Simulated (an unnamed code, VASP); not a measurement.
# TlCl: VASP beside the unnamed code

File INCAR:

```
SYSTEM = TlCl
PREC = Accurate
ENCUT = 500
EDIFF = 1E-7
ISMEAR = -1
SIGMA = 0.05
LREAL = .FALSE.
LASPH = .TRUE.
NELM = 120
ALGO = Normal
ISIF = 3
LWAVE = .FALSE.
LCHARG = .FALSE.
GGA = PE
IBRION = 2
NSW = 60
EDIFFG = -0.01
GGA_COMPAT = .FALSE.
NELMIN = 4
```

The input KPOINTS:

```
regular mesh
0
G
  7 7 7
  0 0 0
```

Contents of POSCAR:

```
TlCl
1.0
    3.8340000000      0.0000000000      0.0000000000
    0.0000000000      3.8340000000      0.0000000000
    0.0000000000      0.0000000000      3.8340000000
Tl Cl
1 1
Direct
    0.0000000000      0.0000000000      0.0000000000
    0.5000000000      0.5000000000      0.5000000000
```

Contents of input.yaml:

```yaml
crystal:
  lattice:
    - [3.834, 0.0, 0.0]
    - [0.0, 3.834, 0.0]
    - [0.0, 0.0, 3.834]
  atoms:
    - { symbol: Tl, position: [0.0, 0.0, 0.0] }
    - { symbol: Cl, position: [0.5, 0.5, 0.5] }
hamiltonian:
  xc: pbe
  pseudopotentials: { kind: paw }
kpoints:
  mp_grid: { grid: [7, 7, 7] }
scf:
  occupations: { method: fermi_dirac, width: 0.05 }
output:
  forces: true
  stress: true
relax:
  f_tol: 0.01
  max_steps: 40
  cell: { stress_tol: 0.05 }
```

Alike in both runs: task relaxation of cell and atoms; functional PBE; k mesh 7 × 7 × 7; occupations fermi-dirac, width 0.05 eV; no spin polarisation.

|  | VASP | unnamed code |
| --- | --- | --- |
| version | VASP 6.6.1 | unnamed code |
| potentials or method | VASP PAW PBE potentials, release 64 (Tl_d, Cl) | unnamed-code PAW |
| plane-wave cutoff (eV) | 500 | 420 |
| valence electrons in the cell | 20 | 20 |

```csv
,VASP,unnamed code,unnamed code less VASP
relaxed volume (Å³/atom),29.60,29.59,-0.004
relaxed cell length with the largest relative difference (Å),3.897,3.897,-0.0002
```

Neither program's run includes spin-orbit coupling. Noted on the unnamed code's run: odd divisions of the mesh miss points on the zone boundary, where band edges often lie, so the gap on the mesh can be too wide; the plane-wave basis is chosen anew once the cell has moved, so the energies of steps on either side of that aren't comparable.

How long it took:

- unnamed code: 1.9 s of wall time on 2 threads of an Arm Neoverse V2, started by `dft run input.yaml --threads 2 --pin off --max-ram 5632MiB --backend cpu --events-out ev --progress --plain --runs-dir out`.

Each time is that of a single run on a host shared with other jobs, which can slow it. The unnamed code's time covers its whole relaxation, of 4 steps. The unnamed code was a development build. These times show the scale of the cost.
